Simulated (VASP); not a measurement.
A run of VASP 6.6.1:

Contents of INCAR:

```
PREC = Accurate
ENCUT = 500
EDIFF = 1E-6
ISMEAR = -1
SIGMA = 0.02
LREAL = F
LASPH = T
NELM = 120
ALGO = Normal
ISIF = 2
LWAVE = F
LCHARG = T
GGA = PE
LELF = T
LVHAR = T
NBANDS = 8
ISYM = 0
GGA_COMPAT = F
```

KPOINTS

```
regular mesh
0
Gamma
  15 15 19
```

File POSCAR:

```
Sb
1.0
   -1.5610073887      1.5610073887      2.7661771999
    1.5610073887     -1.5610073887      2.7661771999
    1.5610073887      1.5610073887     -2.7661771999
Sb
1
Direct
    0.0000000000      0.0000000000      0.0000000000
```

Potentials or basis: VASP PAW PBE potentials, release 64 (Sb).

Launch:

```sh
$ cat potpaw_PBE.64/Sb/POTCAR > POTCAR
$ mpirun -np 1 vasp_std > vasp.out
```

Hardware: 1 thread of Oxide Virtual Turin-like Processor (shared host).

Task: How long does it take, and how much memory?

Result: It took 6.9 min on 1 thread of Oxide Virtual Turin-like Processor (shared host), peak memory 0.5 GiB. Counts: scf iterations 9, k points 2138.
